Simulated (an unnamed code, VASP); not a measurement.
**Two plane-wave programs on NbH2**

Contents of POSCAR:

```
NbH2
1.0
    0.0000000000      2.2799277583      2.2799277583
    2.2799277583      0.0000000000      2.2799277583
    2.2799277583      2.2799277583      0.0000000000
Nb H
1 2
Direct
    0.0000000000      0.0000000000      0.0000000000
    0.2500000000      0.2500000000      0.2500000000
    0.7500000000      0.7500000000      0.7500000000
```

INCAR.step1

```
SYSTEM = NbH2
ALGO = Normal
EDIFF = 1E-4
ENCUT = 520
GGA = PE
ISMEAR = 0
LASPH = .TRUE.
LCHARG = .FALSE.
LREAL = .FALSE.
LWAVE = .TRUE.
NBANDS = 14
NELM = 60
PREC = Accurate
SIGMA = 0.1
```

The input INCAR.step2:

```
SYSTEM = NbH2
ALGO = Normal
EDIFF = 1E-6
ENCUT = 520
ISIF = 2
ISMEAR = 0
ISTART = 1
LASPH = .TRUE.
LCHARG = .TRUE.
LELF = .TRUE.
LMIXTAU = .TRUE.
LREAL = .FALSE.
LVHAR = .TRUE.
LWAVE = .FALSE.
METAGGA = R2SCAN
NBANDS = 14
NELM = 60
PREC = Accurate
SIGMA = 0.1
```

The input KPOINTS:

```
k-points
0
G
  16 16 16
  0 0 0
```

Input for the unnamed code:

```yaml
crystal:
  lattice:
    - [0.0, 2.2799277583, 2.2799277583]
    - [2.2799277583, 0.0, 2.2799277583]
    - [2.2799277583, 2.2799277583, 0.0]
  atoms:
    - { symbol: Nb, position: [0.0, 0.0, 0.0] }
    - { symbol: H, position: [0.25, 0.25, 0.25] }
    - { symbol: H, position: [0.75, 0.75, 0.75] }
basis:
  ecutwfc: 500
kpoints:
  mp_grid: { grid: [16, 16, 16] }
  band_path:
    path:
      - [[0.0, 0.0, 0.0], [0.5, 0.0, 0.5], [0.625, 0.25, 0.625]]
      - [[0.375, 0.375, 0.75], [0.0, 0.0, 0.0], [0.5, 0.5, 0.5], [0.5, 0.25, 0.75], [0.5, 0.0, 0.5]]
    npoints: 14
hamiltonian:
  xc: r2scan
scf:
  occupations: { method: gaussian, width: 0.1 }
  n_extra_bands: 7
output:
  forces: true
  stress: true
  eigenvalues: true
  populations: true
  dos: { projected: true, de: 0.02, nscf_kmesh: { grid: [24, 24, 24] } }
  bader: true
  write_density: true
  write_potential: true
  elf: true
  volumetric_format: npy
```

Alike in both runs: task single point; functional r2SCAN; k mesh 16 × 16 × 16; occupations gaussian, width 0.1 eV; no spin polarisation.

|  | VASP | unnamed code |
| --- | --- | --- |
| version | VASP 6.6.1 | unnamed code |
| potentials or method | VASP PAW PBE potentials, release 64 (Nb_sv, H) | scalar-relativistic, plane waves, PAW |
| plane-wave cutoff (eV) | 520 | 500 |
| valence electrons in the cell | 15 | 15 |

```tsv
	VASP	unnamed code	unnamed code less VASP
gap on the k mesh at the Fermi level (eV)	none	none	-
pressure (GPa)	-1.9	-1.6	+0.29
```

VASP's potentials were made for PBE, not for r2SCAN. A gap of «none» marks a metal or a gap that the smearing closes. The functional is the same, so the differences come from potentials, cutoffs and numerics.

How long it took:

|  | unnamed code | VASP |
| --- | --- | --- |
| wall time | 34 s | not given |
| run on | 1 thread | 1 core |
| processor | AMD EPYC 7R43 (Zen 3) | AMD EPYC 7R43 (Zen 3) |
| launch command | `dft run input.yaml --threads 1 --pin off --max-ram 2560MiB --backend cpu --events-out ev --progress --plain --runs-dir out` | `mpirun -np 1 vasp_std > vasp.out` |

Each time is that of a single run on a shared host, so it is rough. A time includes anything else that the run computed. The unnamed code was a development build.
